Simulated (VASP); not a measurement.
# CoCN (R3m) in VASP: notebook

CoCN is run at these levels: r2SCAN; tasks: single point.

All numbers are computed with VASP 6.6.1; they aren't measurements. Logs are shortened: lines on timing, memory, paths and dates and some standing lists are left out, and cuts for length are marked.

## Step 1: The cell of the first run

Symmetry: R3m, No. 160, trigonal system. Conventional cell: a = 2.747 Å, b = 2.747 Å, c = 10.600 Å, α = 90.00°, β = 90.00°, γ = 120.00°. Co (site symmetry 3m) has 3 N at 1.95 Å and 3 C at 1.96 Å within 2.6 Å. N (site symmetry 3m) has 1 C at 1.24 Å within 1.7 Å. Within 1.7 Å of C (site symmetry 3m) lie 1 N at 1.24 Å.

## Step 2: Single point, r2SCAN, collinear spin, ferromagnetic start

Input file POSCAR:

```
CoCN
1.0
    1.3733681947      0.7929144969      3.5334041227
   -1.3733681947      0.7929144969      3.5334041227
    0.0000000000     -1.5858289938      3.5334041227
Co N C
1 1 1
Direct
    0.0025050000      0.0025050000      0.0025050000
    0.5618340000      0.5618340000      0.5618340000
    0.4448776700      0.4448776700      0.4448776700
```

Input file INCAR.step1:

```
SYSTEM = CoCN
ALGO = Normal
EDIFF = 1E-5
ENCUT = 660
GGA = PE
GGA_COMPAT = .FALSE.
ISMEAR = -1
ISPIN = 2
LASPH = .TRUE.
LCHARG = .FALSE.
LMAXMIX = 4
LREAL = .FALSE.
LWAVE = .TRUE.
MAGMOM = 2 0 0
NBANDS = 20
NELM = 200
PREC = Accurate
SIGMA = 0.05
```

Input file INCAR.step2:

```
SYSTEM = CoCN
ALGO = Normal
EDIFF = 1E-6
ENCUT = 660
GGA_COMPAT = .FALSE.
ISIF = 2
ISMEAR = -1
ISPIN = 2
ISTART = 1
LASPH = .TRUE.
LCHARG = .FALSE.
LMAXMIX = 4
LMIXTAU = .TRUE.
LORBIT = 11
LREAL = .FALSE.
LWAVE = .FALSE.
MAGMOM = 2 0 0
METAGGA = R2SCAN
NBANDS = 20
NELM = 200
PREC = Accurate
SIGMA = 0.05
```

Input file KPOINTS:

```
k-points
0
G
  11 11 11
  0 0 0
```

Potentials or basis: VASP PAW PBE potentials, release 64 (Co, N, C).

On the command line:

```bash
> cat potpaw_PBE.64/Co/POTCAR potpaw_PBE.64/N/POTCAR potpaw_PBE.64/C/POTCAR > POTCAR
> cp INCAR.step1 INCAR
> mpirun -np 1 vasp_std > vasp.out
> cp INCAR.step2 INCAR
> mpirun -np 1 vasp_std > vasp.out
```

OUTCAR:

```text
SYSTEM = CoCN
   EDIFF = 1E-6
   ENCUT = 660
   ISIF = 2
   ISMEAR = -1
   ISPIN = 2
   ISTART = 1
   LASPH = .TRUE.
   LORBIT = 11
   LREAL = .FALSE.
   METAGGA = R2SCAN
   NELM = 200
   PREC = Accurate

 ion  position               nearest neighbor table
   1  0.003  0.003  0.003-   2 1.95   2 1.95   2 1.95   3 1.96   3 1.96   3 1.96
   2  0.562  0.562  0.562-   3 1.24   1 1.95   1 1.95   1 1.95
   3  0.445  0.445  0.445-   2 1.24   1 1.96   1 1.96   1 1.96

  LATTYP: Found a trigonal (rhomboedric) cell.
 ALAT       =     3.8729573057
 COS(alpha) =     0.7485112584

  Lattice vectors:

 A1 = (   1.3733681947,   0.7929144969,   3.5334041227)
 A2 = (  -1.3733681947,   0.7929144969,   3.5334041227)
 A3 = (   0.0000000000,  -1.5858289938,   3.5334041227)

Analysis of symmetry for initial positions (statically):
=====================================================================
 Subroutine PRICEL returns:
 Original cell was already a primitive cell.

 Routine SETGRP: Setting up the symmetry group for a
 trigonal (rhombohedral) supercell.

 Subroutine GETGRP returns: Found  6 space group operations
 (whereof  6 operations were pure point group operations)
 out of a pool of 12 trial point group operations.

The static configuration has the point symmetry C_3v.

Analysis of symmetry for dynamics (positions and initial velocities):
=====================================================================
 Subroutine PRICEL returns:
 Original cell was already a primitive cell.

 Routine SETGRP: Setting up the symmetry group for a
 trigonal (rhombohedral) supercell.

 Subroutine GETGRP returns: Found  6 space group operations
 (whereof  6 operations were pure point group operations)
 out of a pool of 12 trial point group operations.

The dynamic configuration has the point symmetry C_3v.

Analysis of structural, dynamic, and magnetic symmetry:
=====================================================================
 Subroutine PRICEL returns:
 Original cell was already a primitive cell.

 Routine SETGRP: Setting up the symmetry group for a
 trigonal (rhombohedral) supercell.

 Subroutine GETGRP returns: Found  6 space group operations
 (whereof  6 operations were pure point group operations)
 out of a pool of 12 trial point group operations.

The overall configuration has the point symmetry C_3v.

 Subroutine INISYM returns: Found  6 space group operations
 (whereof  6 operations are pure point group operations),
 and found     1 'primitive' translations

----------------------------------------------------------------------------------------

                                     Primitive cell

  volume of cell :      23.0865

  direct lattice vectors                    reciprocal lattice vectors
     1.373368195  0.792914497  3.533404123     0.364068428  0.210195005  0.094337733
    -1.373368195  0.792914497  3.533404123    -0.364068428  0.210195005  0.094337733
     0.000000000 -1.585828994  3.533404123     0.000000000 -0.420390010  0.094337733

  length of vectors
     3.872957306  3.872957306  3.872957306     0.430844947  0.430844947  0.430844947

  position of ions in fractional coordinates (direct lattice)
     0.002505000  0.002505000  0.002505000
     0.561834000  0.561834000  0.561834000
     0.444877670  0.444877670  0.444877670

  ion indices of the primitive-cell ions
   primitive index   ion index
                 1           1
                 2           2
                 3           3

----------------------------------------------------------------------------------------

 KPOINTS: k-points

Automatic generation of k-mesh.
 Grid dimensions read from file:
 generate k-points for:   11   11   11

 Generating k-lattice:

  Cartesian coordinates                     Fractional coordinates (reciprocal lattice)
     0.033097130  0.019108637  0.008576158     0.090909091  0.000000000  0.000000000
    -0.033097130  0.019108637  0.008576158     0.000000000  0.090909091  0.000000000
     0.000000000 -0.038217274  0.008576158     0.000000000  0.000000000  0.090909091

  Length of vectors
     0.039167722  0.039167722  0.039167722

  Shift w.r.t. Gamma in fractional coordinates (k-lattice)
     0.000000000  0.000000000  0.000000000

 Subroutine IBZKPT returns following result:
 ===========================================

 Found    146 irreducible k-points:

 Following reciprocal coordinates:
            Coordinates               Weight
  0.000000  0.000000  0.000000      1.000000
  0.090909  0.000000  0.000000      6.000000
  0.181818 -0.000000 -0.000000      6.000000
  0.272727 -0.000000 -0.000000      6.000000
  0.363636  0.000000  0.000000      6.000000
  0.454545 -0.000000 -0.000000      6.000000
[... 16 lines left out ...]
 -0.272727  0.181818 -0.000000     12.000000
 -0.181818  0.181818  0.000000      6.000000
 [... further k-points ...]
   k-points           NKPTS =    146   k-points in BZ     NKDIM =    146   number of bands    NBANDS=     20
[... 62 lines left out ...]
  free energy    TOTEN  =       -31.27893510 eV

  energy without entropy =      -31.27386879  energy(sigma->0) =      -31.27640194

 E-fermi :   9.0515     XC(G=0): -14.0200

 val. band max:        9.0464897314   @ k =   0.2727  -0.0000  -0.0000
 cond. band min:       9.0613161593   @ k =   0.4545  -0.0000  -0.0000
 fundamental gap:      0.0148264279
 Fermi energy:         9.0515030817

 spin component 1

 k-point     1 :       0.0000    0.0000    0.0000
  band No.  band energies     occupation
      1     -12.2234      1.00000
      2      -1.0525      1.00000
      3      -0.2570      1.00000
      4       5.2432      1.00000
      5       5.2432      1.00000
      6       6.5589      1.00000
[... 12 lines left out ...]
     19      30.6922      0.00000
     20      31.1874      0.00000

 k-point     2 :       0.0909    0.0000    0.0000
  band No.  band energies     occupation
      1     -12.1067      1.00000
      2      -1.1179      1.00000
      3      -0.1195      1.00000
      4       5.0165      1.00000
      5       5.0940      1.00000
      6       5.9847      1.00000
[... 12 lines left out ...]
     19      30.9988      0.00000
     20      33.0528      0.00000
[... 465 lines left out ...]
      3       0.1231      1.00000
      4       2.2644      1.00000
      5       3.1216      1.00000
      6       6.1477      1.00000
[... 12 lines left out ...]
     19      33.5196      0.00000
     20      35.0566      0.00000

 k-point    24 :      -0.1818    0.1818    0.0000
  band No.  band energies     occupation
      1     -11.1015      1.00000
      2      -0.8088      1.00000
      3       0.0039      1.00000
      4       2.5992      1.00000
      5       3.8160      1.00000
      6       5.9545      1.00000
[... 12 lines left out ...]
     19      33.3157      0.00000
     20      34.2244      0.00000

 [... further k-points ...]

 spin component 2

 k-point     1 :       0.0000    0.0000    0.0000
  band No.  band energies     occupation
      1     -12.2234      1.00000
      2      -1.0525      1.00000
      3      -0.2570      1.00000
      4       5.2432      1.00000
      5       5.2432      1.00000
      6       6.5589      1.00000
[... 12 lines left out ...]
     19      30.6922      0.00000
     20      31.1874      0.00000

 k-point     2 :       0.0909    0.0000    0.0000
  band No.  band energies     occupation
      1     -12.1067      1.00000
      2      -1.1179      1.00000
      3      -0.1195      1.00000
      4       5.0165      1.00000
      5       5.0940      1.00000
      6       5.9847      1.00000
[... 12 lines left out ...]
     19      30.9988      0.00000
     20      33.0528      0.00000
[... 465 lines left out ...]
      3       0.1231      1.00000
      4       2.2644      1.00000
      5       3.1216      1.00000
      6       6.1477      1.00000
[... 12 lines left out ...]
     19      33.5196      0.00000
     20      35.0566      0.00000

 k-point    24 :      -0.1818    0.1818    0.0000
  band No.  band energies     occupation
      1     -11.1015      1.00000
      2      -0.8088      1.00000
      3       0.0039      1.00000
      4       2.5992      1.00000
      5       3.8160      1.00000
      6       5.9545      1.00000
[... 12 lines left out ...]
     19      33.3157      0.00000
     20      34.2244      0.00000

 [... further k-points ...]

------------------------ aborting loop because EDIFF is reached ----------------------------------------

  FORCE on cell =-STRESS in cart. coord.  units (eV):
  Direction    XX          YY          ZZ          XY          YZ          ZX
  --------------------------------------------------------------------------------------
  -------------------------------------------------------------------------------------
  Total        1.5339643      1.5339643      3.1757883      0.0000000      0.0000000      0.0000000
  in kB      106.4554595    106.4554595    220.3962590      0.0000000      0.0000000      0.0000000
  external PRESSURE =     144.4357260 kB  Pullay stress =       0.0000000 kB

 VOLUME and BASIS-vectors are now :
 -----------------------------------------------------------------------------
  energy-cutoff  :      660.00
  volume of cell :       23.09
      direct lattice vectors                 reciprocal lattice vectors
     1.373368195  0.792914497  3.533404123     0.364068428  0.210195005  0.094337733
    -1.373368195  0.792914497  3.533404123    -0.364068428  0.210195005  0.094337733
     0.000000000 -1.585828994  3.533404123     0.000000000 -0.420390010  0.094337733

 POSITION                                       TOTAL-FORCE (eV/Angst)
 -----------------------------------------------------------------------------------
      0.00000      0.00000      0.02655         0.000000     -0.000000     -0.101316
      0.00000      0.00000      5.95556         0.000000      0.000000      1.054003
      0.00000      0.00000      4.71580         0.000000     -0.000000     -0.952687
 -----------------------------------------------------------------------------------
    total drift:                                0.000000      0.000000      0.000802

  FREE ENERGIE OF THE ION-ELECTRON SYSTEM (eV)
  ---------------------------------------------------
  free  energy   TOTEN  =       -31.2789351006 eV

  energy  without entropy=      -31.2738687856  energy(sigma->0) =      -31.27640194

 total charge

# of ion       s       p       d       tot
------------------------------------------
    1        0.461   0.729   7.492   8.682
    2        1.275   2.656   0.000   3.931
    3        0.919   1.652   0.000   2.571
--------------------------------------------------
tot          2.655   5.037   7.492  15.184

 magnetization (x)

# of ion       s       p       d       tot
------------------------------------------
    1        0.000  -0.000   0.000   0.000
    2       -0.000  -0.000   0.000  -0.000
    3       -0.000  -0.000   0.000  -0.000
--------------------------------------------------
tot         -0.000  -0.000   0.000   0.000
```

Wall time 25 min (1 thread of Oxide Virtual Turin-like, shared host); peak memory 0.3 GiB.

What came out:

```yaml
Free_energy: -31.2789 eV
Pressure: 14.4 GPa
Largest_force: 1.054 eV/Å
Band_gap_on_the_k_mesh: zero (filled and empty bands overlap)
Net_moment: 0.00 μB per cell
Valence_electrons_inside_the_program's_atomic_spheres: Co 8.68; N 3.93; C 2.57
```

Forces on the atoms (eV/Å):
```
Co   0.000  0.000 -0.101
N    0.000  0.000  1.054
C    0.000  0.000 -0.953
```

Stress tensor (GPa, compression positive):
```
10.65  0.00  0.00
 0.00 10.65  0.00
 0.00  0.00 22.04
```

Levels at points of the mesh, in eV from the Fermi level:
Spin up:
```
           k point  band 5  band 6  band 7  band 8  band 9  band 10  band 11  band 12  band 13  band 14
(0.00, 0.00, 0.00)   -3.81   -2.49   -2.49   -1.80   -1.63    -1.63     7.28     7.28    11.35    11.84
```
Spin down:
| k point | band 7 | band 8 | band 9 | band 10 | band 11 | band 12 |
| --- | --- | --- | --- | --- | --- | --- |
| (0.00, 0.00, 0.00) | -2.49 | -1.80 | -1.63 | -1.63 | 7.28 | 7.28 |

Caveat: the stress differs along the axes, from 11 to 22 GPa; the moments typed at the start vanished in this run; the PAW data sets were made with another functional, which shifts forces and pressure a little.

## Step 3: Single point, r2SCAN, collinear spin, ferromagnetic start

This run uses another cell than the first one, of 8.51 Å³/atom.

Input file POSCAR:

```
CoCN
1.0
    1.4204375593      0.8200900072      3.6545042672
   -1.4204375593      0.8200900072      3.6545042672
    0.0000000000     -1.6401800144      3.6545042672
Co N C
1 1 1
Direct
    0.0025050000      0.0025050000      0.0025050000
    0.5618340000      0.5618340000      0.5618340000
    0.4448776700      0.4448776700      0.4448776700
```

Input file INCAR.step1:

```
SYSTEM = CoCN
ALGO = Normal ; EDIFF = 1E-5
ENCUT = 660 ; GGA = PE
GGA_COMPAT = .FALSE. ; ISMEAR = -1
ISPIN = 2 ; LASPH = .TRUE.
LCHARG = .FALSE. ; LMAXMIX = 4
LREAL = .FALSE. ; LWAVE = .TRUE.
MAGMOM = 2 0 0 ; NBANDS = 20
NELM = 200 ; PREC = Accurate
SIGMA = 0.05
```

Input file INCAR.step2:

```
SYSTEM = CoCN
ALGO = Normal ; EDIFF = 1E-6
ENCUT = 660 ; GGA_COMPAT = .FALSE.
ISIF = 2 ; ISMEAR = -1
ISPIN = 2 ; ISTART = 1
LASPH = .TRUE. ; LCHARG = .FALSE.
LMAXMIX = 4 ; LMIXTAU = .TRUE.
LORBIT = 11 ; LREAL = .FALSE.
LWAVE = .FALSE. ; MAGMOM = 2 0 0
METAGGA = R2SCAN ; NBANDS = 20
NELM = 200 ; PREC = Accurate
SIGMA = 0.05
```

KPOINTS is that of step 2.

Potentials or basis: VASP PAW PBE potentials, release 64 (Co, N, C).

On the command line:

```bash
> cat potpaw_PBE.64/Co/POTCAR potpaw_PBE.64/N/POTCAR potpaw_PBE.64/C/POTCAR > POTCAR
> cp INCAR.step1 INCAR
> mpirun -np 1 vasp_std > vasp.out
> cp INCAR.step2 INCAR
> mpirun -np 1 vasp_std > vasp.out
```

It took 46 min on 1 thread of Oxide Virtual Turin-like, shared host; peak memory 0.35 GiB.

The run converged. Its results:

```
Free energy                                           : -31.2532 eV
Pressure                                              : -15.7 GPa
Largest force                                         : 1.091 eV/Å
Band gap on the k mesh                                : zero (filled and empty bands overlap)
Net moment                                            : 0.00 μB per cell
Valence electrons inside the program's atomic spheres : Co 8.40; N 3.83; C 2.46
```

Forces in eV/Å, atoms in the order of the input:
```
Co   0.000  0.000 -0.098
N    0.000  0.000 -0.993
C    0.000  0.000  1.091
```

Stress tensor (GPa, compression positive):
```
-10.36   0.00   0.00
  0.00 -10.36   0.00
  0.00   0.00 -26.40
```

Levels at points of the mesh, in eV from the Fermi level:
Spin up:
```csv
k point,band 6,band 7,band 8,band 9,band 10,band 11,band 12,band 13
"(0.00, 0.00, 0.00)",-2.21,-2.21,-1.60,-1.41,-1.41,6.61,6.61,10.56
```
Spin down:
```csv
k point,band 5,band 6,band 7,band 8,band 9,band 10,band 11,band 12,band 13,band 14
"(0.00, 0.00, 0.00)",-3.34,-2.21,-2.21,-1.60,-1.41,-1.41,6.61,6.61,10.56,11.39
```

Caveat: the stress differs along the axes, from -26 to -10 GPa; the moments typed at the start vanished in this run; the PAW data sets were made with another functional, which shifts forces and pressure a little. With open d or f shells a metallic result of r2SCAN can be an artefact of self-interaction; +U or a hybrid may open a gap.

## Step 4: Single point, r2SCAN, collinear spin, ferromagnetic start

This run uses another cell than the first one, of 8.68 Å³/atom.

Input file POSCAR:

```
CoCN
1.0
    1.4294851762      0.8253136513      3.6777819920
   -1.4294851762      0.8253136513      3.6777819920
    0.0000000000     -1.6506273026      3.6777819920
Co N C
1 1 1
Direct
    0.0025050000      0.0025050000      0.0025050000
    0.5618340000      0.5618340000      0.5618340000
    0.4448776700      0.4448776700      0.4448776700
```

Input file INCAR.step1:

```
PREC     = Accurate       # precision mode
ENCUT    = 660            # plane-wave cutoff, eV
ISMEAR   = -1             # smearing method
SIGMA    = 0.05           # smearing width, eV
LREAL    = F              # projectors in reciprocal space
LASPH    = T              # aspherical terms in the spheres
NELM     = 200            # most SCF steps
ISPIN    = 2              # spin polarisation
MAGMOM   = 2 0 0          # initial moments
LMAXMIX  = 4              # l up to which the mixer works
NBANDS   = 20             # bands
GGA      = PE             # functional
ALGO     = Normal         # electronic algorithm
EDIFF    = 1E-5           # SCF threshold, eV
LWAVE    = T              # write WAVECAR
LCHARG   = F              # write CHGCAR
GGA_COMPAT= F
```

Input file INCAR.step2:

```
PREC     = Accurate       # precision mode
ENCUT    = 660            # plane-wave cutoff, eV
EDIFF    = 1E-6           # SCF threshold, eV
ISMEAR   = -1             # smearing method
SIGMA    = 0.05           # smearing width, eV
LREAL    = F              # projectors in reciprocal space
LASPH    = T              # aspherical terms in the spheres
NELM     = 200            # most SCF steps
ALGO     = Normal         # electronic algorithm
ISIF     = 2              # what is computed and relaxed
LWAVE    = F              # write WAVECAR
LCHARG   = F              # write CHGCAR
ISPIN    = 2              # spin polarisation
MAGMOM   = 2 0 0          # initial moments
LORBIT   = 11             # projections on sites
LMAXMIX  = 4              # l up to which the mixer works
METAGGA  = R2SCAN         # meta-GGA
LMIXTAU  = T            
NBANDS   = 20             # bands
ISTART   = 1            
GGA_COMPAT= F
```

Input file KPOINTS:

```
regular mesh
0
Gamma
  11 11 11
```

On the command line:

```bash
> cat potpaw_PBE.64/Co/POTCAR potpaw_PBE.64/N/POTCAR potpaw_PBE.64/C/POTCAR > POTCAR
> cp INCAR.step1 INCAR
> mpirun -np 1 vasp_std > vasp.out
> cp INCAR.step2 INCAR
> mpirun -np 1 vasp_std > vasp.out
```

It took 40 min on 1 thread of Oxide Virtual Turin-like, shared host; peak memory 0.35 GiB.

The run converged. Its results:

| Quantity | Value |
| --- | --- |
| Free energy | -31.1993 eV |
| Pressure | -20.0 GPa |
| Largest force | 1.434 eV/Å |
| Band gap on the k mesh | zero (filled and empty bands overlap) |
| Net moment | 0.00 μB per cell |
| Valence electrons inside the program's atomic spheres | Co 8.36; N 3.82; C 2.44 |

Forces in eV/Å, atoms in the order of the input:
```
Co   0.000  0.000 -0.096
N    0.000  0.000 -1.338
C    0.000  0.000  1.434
```

Stress tensor (GPa, compression positive):
```
-13.25   0.00   0.00
  0.00 -13.25   0.00
  0.00   0.00 -33.46
```

Levels at points of the mesh, in eV from the Fermi level:
Spin up:
```csv
k point,band 5,band 6,band 7,band 8,band 9,band 10,band 11,band 12,band 13,band 14
"(0.00, 0.00, 0.00)",-3.26,-2.16,-2.16,-1.56,-1.37,-1.37,6.49,6.49,10.41,11.31
```
Spin down:
| k point | band 6 | band 7 | band 8 | band 9 | band 10 | band 11 | band 12 | band 13 |
| --- | --- | --- | --- | --- | --- | --- | --- | --- |
| (0.00, 0.00, 0.00) | -2.16 | -2.16 | -1.56 | -1.37 | -1.37 | 6.49 | 6.49 | 10.41 |

Caveat: the stress differs along the axes, from -33 to -13 GPa; the moments typed at the start vanished in this run; the PAW data sets were made with another functional, which shifts forces and pressure a little. With open d or f shells a metallic result of r2SCAN can be an artefact of self-interaction; +U or a hybrid may open a gap.
